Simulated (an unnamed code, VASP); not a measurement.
## One calculation of Zr9N8, two programs

```
Zr N
1.0
     0.00000    4.53700    4.53700
     4.53700    0.00000    4.53700
     4.53700    4.53700    0.00000
Zr N
9 8
Direct
  0.99467 0.97469 0.03697
  0.99477 0.97508 0.49320
  0.00477 0.48721 0.00391
  0.95703 0.62893 0.45700
  0.50538 0.98482 0.00474
  0.53690 0.97589 0.49332
  0.50472 0.48726 0.00381
  0.50474 0.48731 0.50395
  0.09008 0.22834 0.59096
  0.27633 0.22662 0.22134
  0.27655 0.22639 0.77566
  0.28225 0.74040 0.23855
  0.24906 0.75427 0.74826
  0.75018 0.25100 0.24935
  0.72130 0.22616 0.77614
  0.73912 0.74121 0.23833
  0.73903 0.74164 0.78081
```

Alike in both runs: functional PBEsol; k mesh 3 × 3 × 3; occupations fermi-dirac, width 0.05 eV; no spin polarisation.

The unnamed code relaxed the structure, and its values are those at the end. VASP's run is a single point on that final structure, the one shown.

|  | VASP | unnamed code |
| --- | --- | --- |
| version | VASP 6.6.1 | unnamed code |
| potentials or method | VASP PAW PBE potentials, release 64 (Zr_sv, N) | scalar-relativistic, plane waves, PAW |
| plane-wave cutoff (eV) | 520 | 420 |
| valence electrons in the cell | 148 | 148 |

The unnamed code gave:

```
rms of the force components (eV/Å) : 0.014
```

Question: Which values does VASP return?

Answer: rms of the force components (eV/Å): 0.043.

VASP's potentials were made for PBE, not for PBEsol, and the unnamed code warns of the same on its side.

The k mesh is coarse, so the values compare programs but aren't converged.

How long it took:

- unnamed code: 180 s of wall time on 2 threads of an Intel Xeon Platinum 8259CL (Skylake/Cascade Lake), started by `dft run input.yaml --threads 2 --pin off --max-ram 5120MiB --backend cpu --events-out ev --progress --plain --runs-dir out`.

Each run was timed once on a host shared with other jobs, which can slow it. The unnamed code's time covers its whole relaxation, of 15 steps. The unnamed code was a development build. These times show the scale of the cost.
